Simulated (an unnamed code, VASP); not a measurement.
# PtSO in VASP and in the unnamed code

```
CELL_PARAMETERS angstrom
3.42649 0.00000 0.00000
-1.71324 2.96743 0.00000
0.00000 0.00000 29.10783
ATOMIC_POSITIONS crystal
Pt 0.00000 0.00000 0.31183
O 0.33333 0.66667 0.34339
S 0.66667 0.33333 0.27237
```

Change from the starting cell: hydrostatic strain +2.5%.

Alike in both runs: task single point; functional r2SCAN; k mesh 12 × 12 × 1; no spin polarisation.

```csv
,VASP,unnamed code
version,VASP 6.6.1,unnamed code
potentials or method,"VASP PAW PBE potentials, release 64 (Pt, O, S)","plane waves, PAW"
plane-wave cutoff (eV),520,500
occupations,"gaussian, width 0.01 eV",fixed
valence electrons in the cell,22,30
```

|  | VASP | unnamed code | unnamed code less VASP |
| --- | --- | --- | --- |
| gap on the k mesh at the Fermi level (eV) | 1.52 | 1.55 | +0.029 |
| rms of the force components (eV/Å) | 0.021 | 0.000 | -0.0210 |

VASP's potentials were made for PBE, not for r2SCAN. Atom by atom the forces differ by 0.021 eV/Å (rms over components). VASP's potentials hold 22 valence electrons a cell and the unnamed code's 30, so a difference there can come from the potentials and not from the codes.

Spin-orbit coupling is off throughout.

Run times:

- unnamed code: 8.5 s of wall time on 4 threads of an Arm Neoverse V2, started by `dft run input.yaml --threads 4 --pin off --max-ram 5529MiB --backend cpu --events-out ev --progress --plain --runs-dir out`.

Each time is that of a single run on a shared host, so it is rough. A time includes anything else that the run computed. The unnamed code was a development build. These times show the scale of the cost.
